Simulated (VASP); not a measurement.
# ZnS: relaxation of cell and atoms with BLYP+D3(BJ)

Crystal: ZnS.

```
CELL_PARAMETERS angstrom
3.81200 0.00000 0.00000
-1.90600 3.30129 0.00000
0.00000 0.00000 18.68999
ATOMIC_POSITIONS crystal
Zn 0.33333 0.66667 0.83333
Zn 0.66667 0.33333 0.33333
Zn 0.66667 0.33333 0.66667
Zn 0.33333 0.66667 0.16667
Zn 0.00000 0.00000 0.50000
Zn 0.00000 0.00000 0.00000
S 0.33333 0.66667 0.95833
S 0.66667 0.33333 0.45833
S 0.66667 0.33333 0.79167
S 0.33333 0.66667 0.29167
S 0.00000 0.00000 0.62500
S 0.00000 0.00000 0.12500
```

```yaml
Program: VASP 6.6.1
Task: relaxation of cell and atoms
Functional: BLYP
Dispersion: D3(BJ)
Potentials_or_basis: VASP PAW PBE potentials, release 64 (Zn, S)
Cutoff: 500 eV
k_mesh: 8 × 8 × 2
Occupations: fermi-dirac, width 0.05 eV
Spin: no spin polarisation
Dipole_correction: no
Further_INCAR_settings: ALGO = Normal; EDIFF = 1e-07; IBRION = 2; EDIFFG = -0.01; NSW = 60; ISIF = 3
```

- Relaxed volume: 19.56 Å³/atom
- Relaxed cell: a = 3.806 Å, b = 3.806 Å, c = 18.703 Å, α = 90.00°, β = 90.00°, γ = 120.00°
- Space group after relaxing (to 0.1 Å): P6_3mc (No. 186)
- Energy gained by relaxing: 0.1 meV/atom
- Ionic steps: 8
- Pressure after relaxing: 0.0 GPa
- Band gap on the k mesh: 2.18 eV
- Dispersion energy per atom: -0.673 eV

Forces in eV/Å, atoms in the order of the input:
```
Zn   0.000  0.000 -0.002
Zn   0.000  0.000 -0.002
Zn   0.000  0.000  0.000
Zn   0.000  0.000  0.000
Zn   0.000  0.000  0.001
Zn   0.000  0.000  0.001
S    0.000  0.000  0.002
S    0.000  0.000  0.002
S    0.000  0.000  0.001
S    0.000  0.000  0.001
S    0.000  0.000 -0.003
S    0.000  0.000 -0.003
```

The path:
```tsv
step	energy change (eV)	largest force (eV/Å)	pressure (GPa)	volume (Å³)
1	0.0000	0.0480	-0.16	235.20
2	-0.0006	0.0306	0.07	234.52
3	-0.0006	0.0305	0.06	234.52
4	-0.0008	0.0194	0.02	234.63
5	-0.0009	0.0119	0.00	234.71
6	-0.0008	0.0207	-0.06	234.87
7	-0.0009	0.0129	-0.02	234.75
8	-0.0010	0.0026	0.01	234.67
```

Final structure:
```
CELL_PARAMETERS angstrom
3.80627 0.00000 0.00000
-1.90313 3.29633 0.00000
0.00000 0.00000 18.70339
ATOMIC_POSITIONS crystal
Zn 0.33333 0.66667 0.83329
Zn 0.66667 0.33333 0.33329
Zn 0.66667 0.33333 0.66701
Zn 0.33333 0.66667 0.16701
Zn 0.00000 0.00000 0.50005
Zn 0.00000 0.00000 0.00005
S 0.33333 0.66667 0.95796
S 0.66667 0.33333 0.45796
S 0.66667 0.33333 0.79162
S 0.33333 0.66667 0.29162
S 0.00000 0.00000 0.62507
S 0.00000 0.00000 0.12507
```

Levels at points of the mesh, in eV from the valence-band top:
```
           k point  band 52  band 53  band 54  band 55  band 56  band 57
(0.00, 0.00, 0.00)    -0.04     0.00     0.00     2.18     3.24     3.29
(0.50, 0.00, 0.00)    -1.25    -1.09    -0.87     3.47     3.65     3.71
(0.00, 0.00, 0.50)    -0.07    -0.07    -0.07     2.66     2.66     3.32
(0.50, 0.00, 0.50)    -1.22    -0.98    -0.98     3.43     3.43     3.92
```

Run time: 35 min on 1 thread of Intel(R) Xeon(R) Platinum 8488C (Sapphire Rapids), on a shared host, peak memory 0.46 GiB.

Caveat: the PAW data sets were made with another functional, which shifts forces and pressure a little. Expect the measured gap to be larger: semilocal functionals such as BLYP lack the derivative discontinuity.
